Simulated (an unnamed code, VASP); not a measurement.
## Zn in VASP and in the unnamed code

The input INCAR:

```
SYSTEM = Zn
  PREC = Accurate
  ENCUT = 520
  EDIFF = 1E-6
  ISMEAR = -1
  SIGMA = 0.1
  LREAL = .FALSE.
  LASPH = .TRUE.
  NELM = 80
  ALGO = Normal
  ISIF = 2
  LWAVE = .FALSE.
  LCHARG = .TRUE.
  LELF = .TRUE.
  LVHAR = .TRUE.
  NBANDS = 25
```

KPOINTS

```
Automatic mesh
0
G
  10 10 14
  0 0 0
```

Contents of POSCAR:

```
Zn
1.0
    4.1709661781      0.0000000000      0.0000000000
   -2.0854830891      3.6121626686      0.0000000000
    0.0000000000      0.0000000000      2.5405982687
Zn
3
Direct
    1.0000000000      1.0000000000      0.0000000000
    0.3333333333      0.6666666667      0.5000000000
    0.6666666667      0.3333333333      0.5000000000
```

Input for the unnamed code:

```yaml
crystal:
  lattice:
    - [4.1709661781, 0.0, 0.0]
    - [-2.0854830891, 3.6121626686, 0.0]
    - [0.0, 0.0, 2.5405982687]
  atoms:
    - { symbol: Zn, position: [1.0, 1.0, 0.0] }
    - { symbol: Zn, position: [0.3333333333, 0.6666666667, 0.5] }
    - { symbol: Zn, position: [0.6666666667, 0.3333333333, 0.5] }
hamiltonian:
  xc: lda
  pseudopotentials:
    kind: paw
    paw:
      Zn: "pseudopotentials/Zn.paw"
basis:
  ecutwfc: 420
  fft_grid_basis: typed
kpoints:
  mp_grid: { grid: [10, 10, 14], shift: [0, 0, 0] }
magnetization:
  spin_polarized: false
scf:
  occupations: { method: fermi_dirac, width: 0.1 }
  lower_state_search: "off"
output:
  stress: true
```

Alike in both runs: task single point; functional LDA; k mesh 10 × 10 × 14; occupations fermi-dirac, width 0.1 eV; no spin polarisation.

|  | VASP | unnamed code |
| --- | --- | --- |
| version | VASP 6.6.1 | unnamed code |
| potentials or method | VASP PAW LDA potentials, release 64 (Zn), cutoff 520 eV | plane waves (420 eV) with PAW, scalar-relativistic |
| valence electrons in the cell | 36 | 36 |

VASP gave:

* pressure (GPa): 10.4
* traceless stress, the component that is largest in VASP (GPa): 0.67

Task: What did the unnamed code give for the same quantities?

Result: Pressure (GPa): 9.6; traceless stress, the component that is largest in VASP (GPa): 0.70.

LDA's correlation is that of Perdew and Zunger in VASP and of Perdew and Wang (1992) in the unnamed code.
